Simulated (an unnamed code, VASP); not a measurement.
Ca2Al2O in VASP and in the unnamed code

```
Ca Al O
1.0
     4.43341    0.00000    0.00000
     0.00000    4.43341    0.00000
     0.00000    0.00000    6.55265
Ca Al O
2 2 1
Cartesian
  2.2167 0.0000 1.8012
  0.0000 2.2167 1.8012
  2.2167 0.0000 5.0777
  0.0000 2.2167 5.0777
  2.2167 2.2167 1.8008
```

Alike in both runs: functional PBE; k mesh 4 × 4 × 4; occupations gaussian, width 0.1 eV; no spin polarisation.

The unnamed code relaxed the structure, and its values are those at the end. VASP's run is a single point on that final structure, the one shown.

```csv
,VASP,unnamed code
version,VASP 6.6.1,unnamed code
potentials or method,"VASP PAW PBE potentials, release 64 (Ca_sv, Al, O)","scalar-relativistic, plane waves, PAW"
plane-wave cutoff (eV),520,420
valence electrons in the cell,32,32
```

```tsv
	VASP	unnamed code	unnamed code less VASP
gap on the k mesh at the Fermi level (eV)	none	none	-
pressure (GPa)	0.2	0.0	-0.19
```

A gap of «none» marks a metal or a gap that the smearing closes. The functional is the same, so the differences come from potentials, cutoffs and numerics.

Time and hardware:

- unnamed code: 76 s of wall time on 1 thread of an Intel Xeon at 2.5 GHz (Skylake/Cascade Lake), started by `dft run input.yaml --threads 1 --pin off --max-ram 2560MiB --backend cpu --events-out ev --progress --plain --runs-dir out`.

Each time is that of a single run on a shared host, so it is rough. The unnamed code's time covers its whole relaxation, of 8 steps. The unnamed code was a development build. These times show the scale of the cost.
